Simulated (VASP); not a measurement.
# Ta4Sb (I4/mmm) in VASP: further runs

The runs below take Ta4Sb through single point, with PBE.

Program: VASP 6.6.1. These are calculated values, not measurements. Logs are shortened: lines on timing, memory, paths and dates and some standing lists are left out, and cuts for length are marked.

## Step 1: The cell of the first run

It takes space group I4/mmm (No. 139, tetragonal). Conventional cell: a = 6.763 Å, b = 6.763 Å, c = 5.212 Å, α = 90.00°, β = 90.00°, γ = 90.00°. Within 3.6 Å of Ta (site symmetry m2m) lie 4 Ta at 2.74 to 2.79 Å and 3 Sb at 2.81 to 3.27 Å. Within 3.7 Å of Sb (site symmetry 4/mmm) lie 12 Ta at 2.81 to 3.27 Å.

The cell was generated, and may not be a known phase.

## Step 2: Single point, PBE

INCAR reads:

```
SYSTEM = Ta4Sb
ALGO     = Normal         ! electronic algorithm
EDIFF    = 1E-6           ! SCF threshold, eV
ENCUT    = 500            ! plane-wave cutoff, eV
GGA      = PE             ! functional
GGA_COMPAT= .FALSE.      
ISIF     = 2              ! what is computed and relaxed
ISMEAR   = 0              ! smearing method
LASPH    = .TRUE.         ! aspherical terms in the spheres
LCHARG   = .TRUE.         ! write CHGCAR
LELF     = .TRUE.         ! ELF
LREAL    = .FALSE.        ! projectors in reciprocal space
LVHAR    = .TRUE.       
LWAVE    = .FALSE.        ! write WAVECAR
NBANDS   = 32             ! bands
NELM     = 120            ! most SCF steps
PREC     = Accurate       ! precision mode
SIGMA    = 0.1            ! smearing width, eV
```

KPOINTS reads:

```
k-points
0
G
  4 4 4
  0 0 0
```

POSCAR reads:

```
Ta4Sb
1.0
   -3.3815986505      3.3815986505      2.6061938045
    3.3815986505     -3.3815986505      2.6061938045
    3.3815986505      3.3815986505     -2.6061938045
Ta Sb
4 1
Direct
    0.2065441978      0.7934558022      0.0000000000
    0.7934558022      0.2065441978      0.0000000000
    0.7934558022      0.7934558022      0.5869116044
    0.2065441978      0.2065441978      0.4130883956
    0.5000000000      0.5000000000      0.0000000000
```

Potentials or basis: VASP PAW PBE potentials, release 64 (Ta_pv, Sb).

Run with:

```
$ cat potpaw_PBE.64/Ta_pv/POTCAR potpaw_PBE.64/Sb/POTCAR > POTCAR
$ mpirun -np 1 vasp_std > vasp.out
```

OUTCAR:

```text
SYSTEM = Ta4Sb
   EDIFF = 1E-6
   ENCUT = 500
   GGA = PE
   ISIF = 2
   ISMEAR = 0
   LASPH = .TRUE.
   LREAL = .FALSE.
   NELM = 120
   PREC = Accurate

 ion  position               nearest neighbor table
   1  0.207  0.793  0.000-   2 2.74   2 2.74   4 2.79   3 2.79   5 2.81   5 3.27   5 3.27
   2  0.793  0.207  0.000-   1 2.74   1 2.74   4 2.79   3 2.79   5 2.81   5 3.27   5 3.27
   3  0.793  0.793  0.587-   4 2.74   4 2.74   1 2.79   2 2.79   5 2.81   5 3.27   5 3.27
   4  0.207  0.207  0.413-   3 2.74   3 2.74   2 2.79   1 2.79   5 2.81   5 3.27   5 3.27
   5  0.500  0.500  0.000-   3 2.81   1 2.81   2 2.81   4 2.81   1 3.27   2 3.27   3 3.27   4 3.27
                             4 3.27   1 3.27   2 3.27   3 3.27

  LATTYP: Found a body centered tetragonal cell.
 ALAT       =     6.7631973010
 C/A-ratio  =     0.7706987357

  Lattice vectors:

 A1 = (  -3.3815986505,   3.3815986505,   2.6061938045)
 A2 = (   3.3815986505,  -3.3815986505,   2.6061938045)
 A3 = (   3.3815986505,   3.3815986505,  -2.6061938045)

Analysis of symmetry for initial positions (statically):
=====================================================================
 Subroutine PRICEL returns:
 Original cell was already a primitive cell.

 Routine SETGRP: Setting up the symmetry group for a
 body centered tetragonal supercell.

 Subroutine GETGRP returns: Found 16 space group operations
 (whereof 16 operations were pure point group operations)
 out of a pool of 16 trial point group operations.

The static configuration has the point symmetry D_4h.

Analysis of symmetry for dynamics (positions and initial velocities):
=====================================================================
 Subroutine PRICEL returns:
 Original cell was already a primitive cell.

 Routine SETGRP: Setting up the symmetry group for a
 body centered tetragonal supercell.

 Subroutine GETGRP returns: Found 16 space group operations
 (whereof 16 operations were pure point group operations)
 out of a pool of 16 trial point group operations.

The dynamic configuration has the point symmetry D_4h.

 Subroutine INISYM returns: Found 16 space group operations
 (whereof 16 operations are pure point group operations),
 and found     1 'primitive' translations

----------------------------------------------------------------------------------------

                                     Primitive cell

  volume of cell :     119.2095

  direct lattice vectors                    reciprocal lattice vectors
    -3.381598650  3.381598650  2.606193805     0.000000000  0.147859061  0.191850659
     3.381598650 -3.381598650  2.606193805     0.147859061  0.000000000  0.191850659
     3.381598650  3.381598650 -2.606193805     0.147859061  0.147859061  0.000000000

  length of vectors
     5.446344188  5.446344188  5.446344188     0.242216798  0.242216798  0.209104289

  position of ions in fractional coordinates (direct lattice)
     0.206544198  0.793455802  0.000000000
     0.793455802  0.206544198  0.000000000
     0.793455802  0.793455802  0.586911604
     0.206544198  0.206544198  0.413088396
     0.500000000  0.500000000  0.000000000

  ion indices of the primitive-cell ions
   primitive index   ion index
                 1           1
                 2           2
                 3           3
                 4           4
                 5           5

----------------------------------------------------------------------------------------

 KPOINTS: k-points

Automatic generation of k-mesh.
 Grid dimensions read from file:
 generate k-points for:    4    4    4

 Generating k-lattice:

  Cartesian coordinates                     Fractional coordinates (reciprocal lattice)
     0.000000000  0.036964765  0.047962665     0.250000000 -0.000000000  0.000000000
     0.036964765  0.000000000  0.047962665    -0.000000000  0.250000000  0.000000000
     0.036964765  0.036964765  0.000000000     0.000000000  0.000000000  0.250000000

  Length of vectors
     0.060554200  0.060554200  0.052276072

  Shift w.r.t. Gamma in fractional coordinates (k-lattice)
     0.000000000  0.000000000  0.000000000

 Subroutine IBZKPT returns following result:
 ===========================================

 Found     13 irreducible k-points:

 Following reciprocal coordinates:
            Coordinates               Weight
  0.000000  0.000000  0.000000      1.000000
  0.250000  0.000000  0.000000      8.000000
  0.500000  0.000000  0.000000      4.000000
  0.250000  0.250000  0.000000      8.000000
  0.500000  0.250000 -0.000000     16.000000
 -0.250000  0.250000  0.000000      4.000000
  0.500000  0.500000  0.000000      2.000000
  0.250000  0.250000  0.250000      2.000000
 -0.250000  0.250000  0.250000      4.000000
  0.500000  0.500000  0.250000      4.000000
 -0.250000  0.500000  0.250000      8.000000
 -0.250000 -0.250000  0.250000      2.000000
  0.500000  0.500000  0.500000      1.000000
   k-points           NKPTS =     13   k-points in BZ     NKDIM =     13   number of bands    NBANDS=     32
   number of dos      NEDOS =    301   number of ions     NIONS =      5
   total plane-waves  NPLWV =  64000
   dimension x,y,z NGX =    40 NGY =   40 NGZ =   40
   dimension x,y,z NGXF=    80 NGYF=   80 NGZF=   80
   ions per type =               4   1
   NGX,Y,Z   is equivalent  to a cutoff of  12.21, 12.21, 12.21 a.u.
   NGXF,Y,Z  is equivalent  to a cutoff of  24.42, 24.42, 24.42 a.u.
 SYSTEM =  Ta4Sb
   PREC   = accura    normal or accurate (medium, high low for compatibility)
   ISTART =      0    job   : 0-new  1-cont  2-samecut
   ICHARG =      2    charge: 1-file 2-atom 10-const
   ISPIN  =      1    spin polarized calculation?
   LNONCOLLINEAR =      F non collinear calculations
   LSORBIT =      F    spin-orbit coupling
   LASPH  =      T    aspherical Exc in radial PAW
   ENCUT  =  500.0 eV  36.75 Ry    6.06 a.u.   9.93  9.93  9.93*2*pi/ulx,y,z
   NELM   =    120;   NELMIN=  2; NELMDL= -5     # of ELM steps
   EDIFF  = 0.1E-05   stopping-criterion for ELM
   LREAL  =      F    real-space projection
   EDIFFG = 0.1E-04   stopping-criterion for IOM
   NSW    =      0    number of steps for IOM
   IBRION =     -1    ionic relax: 0-MD 1-quasi-New 2-CG
   NFREE  =      0    steps in history (QN), initial steepest desc. (CG)
   ISIF   =      2    stress and relaxation
   ISYM   =      2    0-nonsym 1-usesym 2-fastsym
   POTIM  = 0.5000    time-step for ionic-motion
   TEBEG  =    0.0;   TEEND  =   0.0 temperature during run
   PSTRESS=    0.0 pullay stress
   NELECT =      49.0000    total number of electrons
   NUPDOWN=      -1.0000    fix difference up-down
   EMIN   =  10.00;   EMAX   =-10.00  energy-range for DOS
   EFERMI =   0.00;   METHOD = LEGACY
   ISMEAR =     0;   SIGMA  =   0.10  broadening in eV -4-tet -1-fermi 0-gaus
   EFERMI_NEDOS =   21; number of points for ismear=-14 and -15
   IALGO  =     38    algorithm
   IMIX   =      4    mixing-type and parameters
     AMIX     =   0.40;   BMIX     =  1.00
     AMIX_MAG =   1.60;   BMIX_MAG =  1.00
  volume/ion in A,a.u.               =      23.84       160.89
  Fermi-wavevector in a.u.,A,eV,Ry     =   1.217222  2.300217 20.158803  1.481630
  Thomas-Fermi vector in A             =   2.352550
   LORBIT       =      0    0 simple, 1 ext, 2 COOP (PROOUT), +10 PAW based schemes
   GGA     = PE    functional components
   LHFCALC =     F    Hartree Fock is set to
   AEXX    =    0.0000 exact exchange contribution
   IVDW    =     0    specifies the selected vdW correction
   LEPSILON=     F    determine dielectric tensor
   LRPA    =     F    only Hartree local field effects (RPA)
 non-spin polarized calculation
 Gauss-broadening in eV      SIGMA  =   0.10
  energy-cutoff  :      500.00
  volume of cell :      119.21
 maximum number of plane-waves:      3090
   NGX = 19   NGY = 19   NGZ = 19

 number of electron      49.0000001 magnetization

 Free energy of the ion-electron system (eV)
  ---------------------------------------------------
  ext. energy  EPLUGINS =         0.00000000
  ---------------------------------------------------
  free energy    TOTEN  =       -44.36582645 eV

  energy without entropy =      -44.33462670  energy(sigma->0) =      -44.35022658

 E-fermi :   4.8211     XC(G=0): -10.9025

 val. band max:        4.8102456026   @ k =   0.2500   0.2500   0.0000
 cond. band min:       4.8630396040   @ k =  -0.2500   0.2500   0.0000
 fundamental gap:      0.0527940014
 Fermi energy:         4.8211439244

 k-point     1 :       0.0000    0.0000    0.0000
  band No.  band energies     occupation
      1     -29.8710      2.00000
      2     -29.8710      2.00000
      3     -29.6321      2.00000
      4     -29.5529      2.00000
      5     -29.5529      2.00000
      6     -29.4154      2.00000
[... 24 lines left out ...]
     31       7.5749      0.00000
     32       7.5750      0.00000

 k-point     2 :       0.2500    0.0000    0.0000
  band No.  band energies     occupation
      1     -29.7933      2.00000
      2     -29.7674      2.00000
      3     -29.6526      2.00000
      4     -29.5052      2.00000
      5     -29.4951      2.00000
      6     -29.4408      2.00000
[... 24 lines left out ...]
     31       7.0784      0.00000
     32       7.5393      0.00000

 k-point     3 :       0.5000    0.0000    0.0000
  band No.  band energies     occupation
      1     -29.7321      2.00000
      2     -29.6425      2.00000
      3     -29.5891      2.00000
      4     -29.4785      2.00000
      5     -29.4675      2.00000
      6     -29.3363      2.00000
[... 24 lines left out ...]
     31       6.9484      0.00000
     32       8.1440      0.00000

 k-point     4 :       0.2500    0.2500    0.0000
  band No.  band energies     occupation
      1     -29.7343      2.00000
      2     -29.6176      2.00000
      3     -29.6144      2.00000
      4     -29.4787      2.00000
      5     -29.4669      2.00000
      6     -29.3157      2.00000
[... 269 lines left out ...]
     31       6.8684      0.00000
     32       7.4619      0.00000

 k-point    12 :      -0.2500   -0.2500    0.2500
  band No.  band energies     occupation
      1     -29.7549      2.00000
      2     -29.6186      2.00000
      3     -29.6186      2.00000
      4     -29.4851      2.00000
      5     -29.4209      2.00000
      6     -29.3109      2.00000
[... 24 lines left out ...]
     31       7.3959      0.00000
     32       7.3959      0.00000

 k-point    13 :       0.5000    0.5000    0.5000
  band No.  band energies     occupation
      1     -29.9299      2.00000
      2     -29.8160      2.00000
      3     -29.6666      2.00000
      4     -29.5540      2.00000
      5     -29.4891      2.00000
      6     -29.4891      2.00000
[... 24 lines left out ...]
     31       7.0872      0.00000
     32       7.3000      0.00000

------------------------ aborting loop because EDIFF is reached ----------------------------------------

  FORCE on cell =-STRESS in cart. coord.  units (eV):
  Direction    XX          YY          ZZ          XY          YZ          ZX
  --------------------------------------------------------------------------------------
  -------------------------------------------------------------------------------------
  Total       -0.0293689     -0.0293689     -0.1381026      0.0000000      0.0000000      0.0000000
  in kB       -0.3947191     -0.3947191     -1.8561009      0.0000000      0.0000000      0.0000000
  external PRESSURE =      -0.8818464 kB  Pullay stress =       0.0000000 kB

 VOLUME and BASIS-vectors are now :
 -----------------------------------------------------------------------------
  energy-cutoff  :      500.00
  volume of cell :      119.21
      direct lattice vectors                 reciprocal lattice vectors
    -3.381598650  3.381598650  2.606193805     0.000000000  0.147859061  0.191850659
     3.381598650 -3.381598650  2.606193805     0.147859061  0.000000000  0.191850659
     3.381598650  3.381598650 -2.606193805     0.147859061  0.147859061  0.000000000

 POSITION                                       TOTAL-FORCE (eV/Angst)
 -----------------------------------------------------------------------------------
      1.98470     -1.98470      2.60619         0.048291     -0.048291      0.000000
     -1.98470      1.98470      2.60619        -0.048291      0.048291      0.000000
      1.98470      1.98470      2.60619         0.048291      0.048291     -0.000000
      1.39690      1.39690      0.00000        -0.048291     -0.048291      0.000000
      0.00000      0.00000      2.60619        -0.000000     -0.000000      0.000000
 -----------------------------------------------------------------------------------
    total drift:                               -0.000000     -0.000000      0.000000

  FREE ENERGIE OF THE ION-ELECTRON SYSTEM (eV)
  ---------------------------------------------------
  free  energy   TOTEN  =       -44.3658264543 eV

  energy  without entropy=      -44.3346267034  energy(sigma->0) =      -44.35022658
```

Run time: 70 s. Hardware: 1 thread of Intel Xeon (Emerald Rapids), shared host; peak memory 0.26 GiB.

What came out:

* Free energy: -44.3658 eV
* Pressure: -0.1 GPa
* Largest force: 0.068 eV/Å
* Band gap on the k mesh: zero (an odd number of electrons rules out a gap without spin polarisation)

Forces on the atoms (eV/Å):
```
Ta   0.048 -0.048  0.000
Ta  -0.048  0.048  0.000
Ta   0.048  0.048  0.000
Ta  -0.048 -0.048  0.000
Sb   0.000  0.000  0.000
```

Levels at points of the mesh, in eV from the Fermi level:
| k point | band 21 | band 22 | band 23 | band 24 | band 25 | band 26 | band 27 | band 28 | band 29 | band 30 |
| --- | --- | --- | --- | --- | --- | --- | --- | --- | --- | --- |
| (0.00, 0.00, 0.00) | -1.44 | -0.46 | -0.08 | -0.08 | 1.19 | 1.59 | 1.62 | 1.62 | 2.28 | 2.28 |
| (0.50, 0.00, 0.00) | -0.96 | -0.64 | -0.60 | -0.36 | -0.13 | 0.76 | 1.01 | 1.31 | 1.32 | 2.05 |
| (0.50, 0.50, 0.00) | -0.98 | -0.82 | -0.58 | -0.55 | -0.54 | -0.41 | 0.49 | 1.10 | 1.46 | 1.47 |
| (0.50, 0.50, 0.50) | -1.04 | -1.04 | -0.62 | 0.14 | 0.14 | 0.27 | 0.62 | 0.94 | 0.94 | 1.79 |

Caveat: the k points lie up to 0.38 Å⁻¹ apart, too coarse for converged energies and pressures of a metal; spin-orbit coupling is left out, which moves the levels of the heavy elements.

## Step 3: Single point, PBE

This run uses another cell than the first one, of 22.25 Å³/atom.

INCAR reads:

```
PREC = Accurate ; ENCUT = 500
EDIFF = 1E-6 ; ISMEAR = 0
SIGMA = 0.1 ; LREAL = F
LASPH = T ; NELM = 120
ALGO = Normal ; ISIF = 2
LWAVE = F ; LCHARG = F
GGA = PE ; NBANDS = 32
GGA_COMPAT = F
```

KPOINTS reads:

```
regular mesh
0
Gamma
  4 4 4
```

POSCAR reads:

```
Ta4Sb
1.0
   -3.0201778500      3.0201778500      3.0493733400
    3.0201778500     -3.0201778500      3.0493733400
    3.0201778500      3.0201778500     -3.0493733400
Ta Sb
4 1
Direct
    0.1780165100      0.8219834900      0.0000000000
    0.8219834900      0.1780165100      0.0000000000
    0.8219834900      0.8219834900      0.6439669800
    0.1780165100      0.1780165100      0.3560330200
    0.5000000000      0.5000000000      0.0000000000
```

Potentials or basis: VASP PAW PBE potentials, release 64 (Ta_pv, Sb).

Run with:

```
$ cat potpaw_PBE.64/Ta_pv/POTCAR potpaw_PBE.64/Sb/POTCAR > POTCAR
$ mpirun -np 1 vasp_std > vasp.out
```

OUTCAR:

```text
PREC = Accurate
   ENCUT = 500
   EDIFF = 1E-6
   ISMEAR = 0
   LREAL = F
   LASPH = T
   NELM = 120
   ISIF = 2
   GGA = PE

 ion  position               nearest neighbor table
   1  0.178  0.822  0.000-   3 2.15   4 2.15   5 2.75   2 3.04   2 3.29   2 3.29   5 3.41   5 3.41

   2  0.822  0.178  0.000-   3 2.15   4 2.15   5 2.75   1 3.04   1 3.29   1 3.29   5 3.41   5 3.41

   3  0.822  0.822  0.644-   1 2.15   2 2.15   5 2.75   4 3.04   4 3.29   4 3.29   5 3.41   5 3.41

   4  0.178  0.178  0.356-   1 2.15   2 2.15   5 2.75   3 3.04   3 3.29   3 3.29   5 3.41   5 3.41

   5  0.500  0.500  0.000-   3 2.75   1 2.75   2 2.75   4 2.75   1 3.41   2 3.41   3 3.41   4 3.41
                             4 3.41   1 3.41   2 3.41   3 3.41

  LATTYP: Found a body centered tetragonal cell.
 ALAT       =     6.0403557000
 C/A-ratio  =     1.0096668115

  Lattice vectors:

 A1 = (  -3.0201778500,   3.0201778500,   3.0493733400)
 A2 = (   3.0201778500,  -3.0201778500,   3.0493733400)
 A3 = (   3.0201778500,   3.0201778500,  -3.0493733400)

[... 167 lines left out ...]
  energy without entropy =      -35.12137273  energy(sigma->0) =      -35.14072289

 E-fermi :   5.1849     XC(G=0): -11.0567

 val. band max:        5.1147305775   @ k =   0.2500   0.2500  -0.0000
 cond. band min:       5.1886666286   @ k =   0.2500   0.2500  -0.0000
 fundamental gap:      0.0739360511
 Fermi energy:         5.1849120630

 k-point     1 :       0.0000    0.0000    0.0000
  band No.  band energies     occupation
      1     -31.0911      2.00000
      2     -31.0461      2.00000
      3     -30.4704      2.00000
      4     -30.4704      2.00000
      5     -28.8888      2.00000
      6     -28.4860      2.00000
[... 444 lines left out ...]
     31       9.0459      0.00000
     32       9.0462      0.00000

------------------------ aborting loop because EDIFF is reached ----------------------------------------

  FORCE on cell =-STRESS in cart. coord.  units (eV):
  Direction    XX          YY          ZZ          XY          YZ          ZX
  --------------------------------------------------------------------------------------
  -------------------------------------------------------------------------------------
  Total       39.9946910     39.9946910     -5.2961481      0.0000000      0.0000000      0.0000000
  in kB      575.9400785    575.9400785    -76.2667210      0.0000000      0.0000000      0.0000000
  external PRESSURE =     358.5378120 kB  Pullay stress =       0.0000000 kB

 VOLUME and BASIS-vectors are now :
 -----------------------------------------------------------------------------
  energy-cutoff  :      500.00
  volume of cell :      111.26
      direct lattice vectors                 reciprocal lattice vectors
    -3.020177850  3.020177850  3.049373340     0.000000000  0.165553164  0.163968115
     3.020177850 -3.020177850  3.049373340     0.165553164  0.000000000  0.163968115
     3.020177850  3.020177850 -3.049373340     0.165553164  0.165553164  0.000000000

 POSITION                                       TOTAL-FORCE (eV/Angst)
 -----------------------------------------------------------------------------------
      1.94489     -1.94489      3.04937        -8.459633      8.459633      0.000000
     -1.94489      1.94489      3.04937         8.459633     -8.459633      0.000000
      1.94489      1.94489      3.04937        -8.459633     -8.459633      0.000000
      1.07528      1.07528      0.00000         8.459633      8.459633     -0.000000
      0.00000      0.00000      3.04937         0.000000      0.000000     -0.000000
 -----------------------------------------------------------------------------------
    total drift:                                0.000000      0.000000     -0.000000

  FREE ENERGIE OF THE ION-ELECTRON SYSTEM (eV)
  ---------------------------------------------------
  free  energy   TOTEN  =       -35.1600730521 eV

  energy  without entropy=      -35.1213727255  energy(sigma->0) =      -35.14072289
```

Wall time 97 s (1 thread of Intel Xeon 8481C, shared host); peak memory 0.25 GiB.

What came out:

- Free energy: -35.1601 eV
- Pressure: 35.9 GPa
- Largest force: 11.964 eV/Å
- Band gap on the k mesh: zero (an odd number of electrons rules out a gap without spin polarisation)

Forces on the atoms (eV/Å):
```
Ta  -8.460  8.460  0.000
Ta   8.460 -8.460  0.000
Ta  -8.460 -8.460  0.000
Ta   8.460  8.460  0.000
Sb   0.000  0.000  0.000
```

Stress tensor (GPa, compression positive):
```
57.59  0.00  0.00
 0.00 57.59  0.00
 0.00  0.00 -7.63
```

Caveat: the k points lie up to 0.37 Å⁻¹ apart, too coarse for converged energies and pressures of a metal; spin-orbit coupling is left out, which moves the levels of the heavy elements; forces of over 1 eV/Å act on the atoms, so gaps and moduli don't describe the material at rest.

The gap in the log of VASP goes by the Fermi energy; the results here count the filled bands.